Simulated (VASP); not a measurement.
Write the native input for VASP 6.6.1 that does the following.

```
Task                   : single point
Functional             : PBE
Potentials or basis    : VASP PAW PBE potentials, release 64 (Fe)
Cutoff                 : 520 eV
k mesh                 : 27 × 27 × 27
Occupations            : fermi-dirac, width 0.0612256 eV
Spin                   : no spin polarisation
Dipole correction      : no
Further INCAR settings : ALGO = Normal; EDIFF = 1e-06; NBANDS = 10
```

The structure of Fe lies in POSCAR:

```
Fe
1.0
    0.0000000000      1.7364694895      1.7364694895
    1.7364694895      0.0000000000      1.7364694895
    1.7364694895      1.7364694895      0.0000000000
Fe
1
Direct
    0.0000000000      0.0000000000      0.0000000000
```

These files were run (other wordings do the same):

INCAR

```
PREC = Accurate ; ENCUT = 520
EDIFF = 1E-6 ; ISMEAR = -1
SIGMA = 0.06122561905347299 ; LREAL = False
LASPH = True ; NELM = 60
ALGO = Normal ; ISIF = 2
LWAVE = False ; LCHARG = True
GGA = PE ; LELF = True
LVHAR = True ; NBANDS = 10
```

KPOINTS

```
Automatic mesh
0
Gamma
  27 27 27
```

Potentials or basis: VASP PAW PBE potentials, release 64 (Fe).

Launch:

```console
$ cat potpaw_PBE.64/Fe/POTCAR > POTCAR
$ mpirun -np 1 vasp_std > vasp.out
```

It gave:

```json
{
  "Pressure": "-6.0 GPa",
  "Band gap on the k mesh": "zero (band 4 reaches 7.75 eV, above the bottom of band 5 at 5.77 eV)"
}
```

Caveat: the run has no spin polarisation.

Wall time 73 s on 1 thread of Intel Xeon 6975P-C, with other jobs on the host, peak memory 0.17 GiB.
